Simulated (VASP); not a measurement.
Here is a VASP 6.6.1 calculation.

The input INCAR:

```
SYSTEM = Hf4H3
PREC     = Accurate       ! precision mode
ENCUT    = 500            ! plane-wave cutoff, eV
EDIFF    = 1E-6           ! SCF threshold, eV
ISMEAR   = 0              ! smearing method
SIGMA    = 0.2            ! smearing width, eV
LREAL    = .False.        ! projectors in reciprocal space
LASPH    = .True.         ! aspherical terms in the spheres
NELM     = 120            ! most SCF steps
ALGO     = Normal         ! electronic algorithm
ISIF     = 2              ! what is computed and relaxed
LWAVE    = .False.        ! write WAVECAR
LCHARG   = .False.        ! write CHGCAR
GGA      = PE             ! functional
NBANDS   = 30             ! bands
GGA_COMPAT= .False.
```

Contents of KPOINTS:

```
Automatic mesh
0
Gamma
  5 5 2
  0 0 0
```

File POSCAR:

```
Hf4H3
1.0
    4.2954137661      0.0000000000      0.0000000000
   -2.1477068830      3.7199374412      0.0000000000
    0.0000000000      0.0000000000      8.7978635555
Hf H
4 3
Direct
    0.0000000000      0.0000000000      0.0000000000
    0.3333333333      0.6666666667      0.0000000000
    0.3333333333      0.6666666667      0.3014671897
    0.3333333333      0.6666666667      0.6985328103
    0.6666666667      0.3333333333      0.5000000000
    0.0000000000      0.0000000000      0.5000000000
    0.3333333333      0.6666666667      0.5000000000
```

Potentials or basis: VASP PAW PBE potentials, release 64 (Hf_pv, H).

Run with:

```console
$ cat potpaw_PBE.64/Hf_pv/POTCAR potpaw_PBE.64/H/POTCAR > POTCAR
$ mpirun -np 1 vasp_std > vasp.out
```

(1) What does it give for the band gap on the k mesh?

(2) Estimate the largest force.

## Answers

(1) zero (an odd number of electrons rules out a gap without spin polarisation).

(2) 0.009 eV/Å.

Caveat: spin-orbit coupling is left out, which moves the levels of the heavy elements; an odd number of electrons without spin polarisation forces a metal; a magnetic or distorted state may lie lower.

Run time: the PBE single point behind this (7 atoms in its input) took 61 s of wall time on one MPI rank of Intel Xeon 8481C. The host was shared with other jobs.
